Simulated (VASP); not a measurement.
# BiTe (F-43m) in VASP: a series of runs

The runs below take BiTe through single point, relaxation of cell and atoms, with r2SCAN.

All numbers are computed with VASP 6.6.1; they aren't measurements. Logs are shortened: lines on timing, memory, paths and dates and some standing lists are left out, and cuts for length are marked.

### 1 The cell of the first run

The structure is cubic, space group F-43m (No. 216). The conventional cell has a = 7.185 Å, b = 7.185 Å, c = 7.185 Å, α = 90.00°, β = 90.00°, γ = 90.00°. Bi (site symmetry -43m) has 4 Te at 3.11 Å within 4.1 Å. Te (site symmetry -43m) has 4 Bi at 3.11 Å within 4.1 Å.

### 2 Single point, r2SCAN

Contents of POSCAR:

```
BiTe
1.0
    0.0000000000      3.5926262617      3.5926262617
    3.5926262617      0.0000000000      3.5926262617
    3.5926262617      3.5926262617      0.0000000000
Bi Te
1 1
Direct
    0.0000000000      0.0000000000      0.0000000000
    0.7500000000      0.7500000000      0.7500000000
```

Contents of INCAR.step1:

```
PREC = Accurate
ENCUT = 520
ISMEAR = 0
SIGMA = 0.1
LREAL = False
LASPH = True
NELM = 60
NBANDS = 18
GGA = PE
ALGO = Normal
EDIFF = 1E-4
LWAVE = True
LCHARG = False
```

Contents of INCAR.step2:

```
PREC = Accurate
ENCUT = 520
EDIFF = 1E-6
ISMEAR = 0
SIGMA = 0.1
LREAL = False
LASPH = True
NELM = 60
ALGO = Normal
ISIF = 2
LWAVE = False
LCHARG = True
METAGGA = R2SCAN
LMIXTAU = True
LELF = True
LVHAR = True
NBANDS = 18
ISTART = 1
```

Contents of KPOINTS:

```
regular mesh
0
Gamma
  4 4 4
```

Potentials or basis: VASP PAW PBE potentials, release 64 (Bi_d, Te).

Run with:

```console
> cat potpaw_PBE.64/Bi_d/POTCAR potpaw_PBE.64/Te/POTCAR > POTCAR
> cp INCAR.step1 INCAR
> mpirun -np 1 vasp_std > vasp.out
> cp INCAR.step2 INCAR
> mpirun -np 1 vasp_std > vasp.out
```

OUTCAR:

```text
PREC = Accurate
   ENCUT = 520
   EDIFF = 1E-6
   ISMEAR = 0
   LREAL = False
   LASPH = True
   NELM = 60
   ISIF = 2
   METAGGA = R2SCAN
   ISTART = 1

 ion  position               nearest neighbor table
   1  0.000  0.000  0.000-   2 3.11   2 3.11   2 3.11   2 3.11
   2  0.750  0.750  0.750-   1 3.11   1 3.11   1 3.11   1 3.11

  LATTYP: Found a face centered cubic cell.
 ALAT       =     7.1852525234

  Lattice vectors:

 A1 = (   0.0000000000,   3.5926262617,   3.5926262617)
 A2 = (   3.5926262617,   0.0000000000,   3.5926262617)
 A3 = (   3.5926262617,   3.5926262617,   0.0000000000)

Analysis of symmetry for initial positions (statically):
=====================================================================
 Subroutine PRICEL returns:
 Original cell was already a primitive cell.

 Routine SETGRP: Setting up the symmetry group for a
 face centered cubic supercell.

 Subroutine GETGRP returns: Found 24 space group operations
 (whereof 24 operations were pure point group operations)
 out of a pool of 48 trial point group operations.

The static configuration has the point symmetry T_d .

Analysis of symmetry for dynamics (positions and initial velocities):
=====================================================================
 Subroutine PRICEL returns:
 Original cell was already a primitive cell.

 Routine SETGRP: Setting up the symmetry group for a
 face centered cubic supercell.

 Subroutine GETGRP returns: Found 24 space group operations
 (whereof 24 operations were pure point group operations)
 out of a pool of 48 trial point group operations.

The dynamic configuration has the point symmetry T_d .

 Subroutine INISYM returns: Found 24 space group operations
 (whereof 24 operations are pure point group operations),
 and found     1 'primitive' translations

----------------------------------------------------------------------------------------

                                     Primitive cell

  volume of cell :      92.7398

  direct lattice vectors                    reciprocal lattice vectors
     0.000000000  3.592626262  3.592626262    -0.139173953  0.139173953  0.139173953
     3.592626262  0.000000000  3.592626262     0.139173953 -0.139173953  0.139173953
     3.592626262  3.592626262  0.000000000     0.139173953  0.139173953 -0.139173953

  length of vectors
     5.080740784  5.080740784  5.080740784     0.241056358  0.241056358  0.241056358

  position of ions in fractional coordinates (direct lattice)
     0.000000000  0.000000000  0.000000000
     0.750000000  0.750000000  0.750000000

  ion indices of the primitive-cell ions
   primitive index   ion index
                 1           1
                 2           2

----------------------------------------------------------------------------------------

 KPOINTS: regular mesh

Automatic generation of k-mesh.
 Grid dimensions read from file:
 generate k-points for:    4    4    4

 Generating k-lattice:

  Cartesian coordinates                     Fractional coordinates (reciprocal lattice)
    -0.034793488  0.034793488  0.034793488     0.250000000  0.000000000  0.000000000
     0.034793488 -0.034793488  0.034793488     0.000000000  0.250000000  0.000000000
     0.034793488  0.034793488 -0.034793488     0.000000000  0.000000000  0.250000000

  Length of vectors
     0.060264090  0.060264090  0.060264090

  Shift w.r.t. Gamma in fractional coordinates (k-lattice)
     0.000000000  0.000000000  0.000000000

 Subroutine IBZKPT returns following result:
 ===========================================

 Found      8 irreducible k-points:

 Following reciprocal coordinates:
            Coordinates               Weight
  0.000000  0.000000  0.000000      1.000000
  0.250000  0.000000  0.000000      8.000000
  0.500000  0.000000  0.000000      4.000000
  0.250000  0.250000  0.000000      6.000000
  0.500000  0.250000  0.000000     24.000000
 -0.250000  0.250000  0.000000     12.000000
  0.500000  0.500000  0.000000      3.000000
 -0.250000  0.500000  0.250000      6.000000
   k-points           NKPTS =      8   k-points in BZ     NKDIM =      8   number of bands    NBANDS=     18
   number of dos      NEDOS =    301   number of ions     NIONS =      2
   total plane-waves  NPLWV =  64000
   dimension x,y,z NGX =    40 NGY =   40 NGZ =   40
   dimension x,y,z NGXF=    80 NGYF=   80 NGZF=   80
   ions per type =               1   1
   NGX,Y,Z   is equivalent  to a cutoff of  13.09, 13.09, 13.09 a.u.
   NGXF,Y,Z  is equivalent  to a cutoff of  26.18, 26.18, 26.18 a.u.
 SYSTEM =  unknown system
   PREC   = accura    normal or accurate (medium, high low for compatibility)
   ISTART =      1    job   : 0-new  1-cont  2-samecut
   ICHARG =      0    charge: 1-file 2-atom 10-const
   ISPIN  =      1    spin polarized calculation?
   LNONCOLLINEAR =      F non collinear calculations
   LSORBIT =      F    spin-orbit coupling
   LASPH  =      T    aspherical Exc in radial PAW
   ENCUT  =  520.0 eV  38.22 Ry    6.18 a.u.   9.45  9.45  9.45*2*pi/ulx,y,z
   NELM   =     60;   NELMIN=  2; NELMDL=  0     # of ELM steps
   EDIFF  = 0.1E-05   stopping-criterion for ELM
   LREAL  =      F    real-space projection
   EDIFFG = 0.1E-04   stopping-criterion for IOM
   NSW    =      0    number of steps for IOM
   IBRION =     -1    ionic relax: 0-MD 1-quasi-New 2-CG
   NFREE  =      0    steps in history (QN), initial steepest desc. (CG)
   ISIF   =      2    stress and relaxation
   ISYM   =      2    0-nonsym 1-usesym 2-fastsym
   POTIM  = 0.5000    time-step for ionic-motion
   TEBEG  =    0.0;   TEEND  =   0.0 temperature during run
   PSTRESS=    0.0 pullay stress
   NELECT =      21.0000    total number of electrons
   NUPDOWN=      -1.0000    fix difference up-down
   EMIN   =  10.00;   EMAX   =-10.00  energy-range for DOS
   EFERMI =   0.00;   METHOD = LEGACY
   ISMEAR =     0;   SIGMA  =   0.10  broadening in eV -4-tet -1-fermi 0-gaus
   EFERMI_NEDOS =   21; number of points for ismear=-14 and -15
   IALGO  =     38    algorithm
   IMIX   =      4    mixing-type and parameters
     AMIX     =   0.40;   BMIX     =  1.00
     AMIX_MAG =   1.60;   BMIX_MAG =  1.00
  volume/ion in A,a.u.               =      46.37       312.92
  Fermi-wavevector in a.u.,A,eV,Ry     =   0.997836  1.885637 13.547007  0.995677
  Thomas-Fermi vector in A             =   2.130019
   LORBIT       =      0    0 simple, 1 ext, 2 COOP (PROOUT), +10 PAW based schemes
   METAGGA = R2SCAN    functional components
   LHFCALC =     F    Hartree Fock is set to
   AEXX    =    0.0000 exact exchange contribution
   IVDW    =     0    specifies the selected vdW correction
   LEPSILON=     F    determine dielectric tensor
   LRPA    =     F    only Hartree local field effects (RPA)
 non-spin polarized calculation
 Gauss-broadening in eV      SIGMA  =   0.10
  energy-cutoff  :      520.00
  volume of cell :       92.74
 maximum number of plane-waves:      2525
 NGX is ok and might be reduce to    40

 number of electron      21.0000001 magnetization

 Free energy of the ion-electron system (eV)
  ---------------------------------------------------
  ext. energy  EPLUGINS =         0.00000000
  ---------------------------------------------------
  free energy    TOTEN  =       -83.38066240 eV

  energy without entropy =      -83.36157798  energy(sigma->0) =      -83.37112019

 E-fermi :   3.9753     XC(G=0):  -8.3187

 val. band max:        3.9193464548   @ k =   0.5000   0.2500   0.0000
 cond. band min:       4.0372091055   @ k =  -0.2500   0.5000   0.2500
 fundamental gap:      0.1178626507
 Fermi energy:         3.9753237821

 k-point     1 :       0.0000    0.0000    0.0000
  band No.  band energies     occupation
      1     -20.2828      2.00000
      2     -20.2828      2.00000
      3     -20.2828      2.00000
      4     -20.2669      2.00000
      5     -20.2669      2.00000
      6      -9.8690      2.00000
[... 10 lines left out ...]
     17      11.3054      0.00000
     18      11.3054      0.00000

 k-point     2 :       0.2500    0.0000    0.0000
  band No.  band energies     occupation
      1     -20.2838      2.00000
      2     -20.2818      2.00000
      3     -20.2818      2.00000
      4     -20.2669      2.00000
      5     -20.2669      2.00000
      6      -9.5063      2.00000
[... 10 lines left out ...]
     17      10.6732      0.00000
     18      13.6736      0.00000

 k-point     3 :       0.5000    0.0000    0.0000
  band No.  band energies     occupation
      1     -20.2848      2.00000
      2     -20.2807      2.00000
      3     -20.2807      2.00000
      4     -20.2666      2.00000
      5     -20.2666      2.00000
      6      -8.9510      2.00000
[... 10 lines left out ...]
     17      10.5293      0.00000
     18      12.0249      0.00000

 k-point     4 :       0.2500    0.2500    0.0000
  band No.  band energies     occupation
      1     -20.2856      2.00000
      2     -20.2806      2.00000
      3     -20.2806      2.00000
      4     -20.2675      2.00000
      5     -20.2663      2.00000
      6      -9.3623      2.00000
[... 10 lines left out ...]
     17      12.6234      0.00000
     18      12.6234      0.00000

 k-point     5 :       0.5000    0.2500    0.0000
  band No.  band energies     occupation
      1     -20.2862      2.00000
      2     -20.2798      2.00000
      3     -20.2795      2.00000
      4     -20.2674      2.00000
      5     -20.2662      2.00000
      6      -8.6878      2.00000
[... 10 lines left out ...]
     17      11.6281      0.00000
     18      12.4319      0.00000

 k-point     6 :      -0.2500    0.2500    0.0000
  band No.  band energies     occupation
      1     -20.2850      2.00000
      2     -20.2806      2.00000
      3     -20.2804      2.00000
      4     -20.2668      2.00000
      5     -20.2667      2.00000
      6      -8.9709      2.00000
[... 10 lines left out ...]
     17      11.6453      0.00000
     18      12.6765      0.00000

 k-point     7 :       0.5000    0.5000    0.0000
  band No.  band energies     occupation
      1     -20.2882      2.00000
      2     -20.2784      2.00000
      3     -20.2784      2.00000
      4     -20.2681      2.00000
      5     -20.2656      2.00000
      6      -8.0623      2.00000
[... 10 lines left out ...]
     17      11.9456      0.00000
     18      12.1007      0.00000

 k-point     8 :      -0.2500    0.5000    0.2500
  band No.  band energies     occupation
      1     -20.2864      2.00000
      2     -20.2801      2.00000
      3     -20.2784      2.00000
      4     -20.2674      2.00000
      5     -20.2662      2.00000
      6      -8.0579      2.00000
[... 10 lines left out ...]
     17      11.7189      0.00000
     18      14.1476      0.00000

------------------------ aborting loop because EDIFF is reached ----------------------------------------

  FORCE on cell =-STRESS in cart. coord.  units (eV):
  Direction    XX          YY          ZZ          XY          YZ          ZX
  --------------------------------------------------------------------------------------
  -------------------------------------------------------------------------------------
  Total        0.1628880      0.1628880      0.1628880      0.0000000     -0.0000000     -0.0000000
  in kB        2.8140608      2.8140608      2.8140608      0.0000000     -0.0000000     -0.0000000
  external PRESSURE =       2.8140608 kB  Pullay stress =       0.0000000 kB

 VOLUME and BASIS-vectors are now :
 -----------------------------------------------------------------------------
  energy-cutoff  :      520.00
  volume of cell :       92.74
      direct lattice vectors                 reciprocal lattice vectors
     0.000000000  3.592626262  3.592626262    -0.139173953  0.139173953  0.139173953
     3.592626262  0.000000000  3.592626262     0.139173953 -0.139173953  0.139173953
     3.592626262  3.592626262  0.000000000     0.139173953  0.139173953 -0.139173953

 POSITION                                       TOTAL-FORCE (eV/Angst)
 -----------------------------------------------------------------------------------
      0.00000      0.00000      0.00000        -0.000000     -0.000000     -0.000000
      5.38894      5.38894      5.38894         0.000000      0.000000      0.000000
 -----------------------------------------------------------------------------------
    total drift:                                0.000000      0.000000      0.000000

  FREE ENERGIE OF THE ION-ELECTRON SYSTEM (eV)
  ---------------------------------------------------
  free  energy   TOTEN  =       -83.3806624046 eV

  energy  without entropy=      -83.3615779763  energy(sigma->0) =      -83.37112019
```

Run time: 47 s. Hardware: 1 thread of AMD EPYC 9R45 (Zen 5), shared host; peak memory 0.22 GiB.

What came out:

```yaml
Free_energy: -83.3807 eV
Pressure: 0.3 GPa
Band_gap_on_the_k_mesh: zero (an odd number of electrons rules out a gap without spin polarisation)
```

Caveat: the k points lie up to 0.38 Å⁻¹ apart, too coarse for converged energies and pressures of a metal; the PAW data sets were made with another functional, which shifts forces and pressure a little; spin-orbit coupling is left out, which moves the levels of the heavy elements; an odd number of electrons without spin polarisation forces a metal; a magnetic or distorted state may lie lower.

(Continued in part 2 of 2.)

The gap in the log of VASP goes by the Fermi energy; the results here count the filled bands.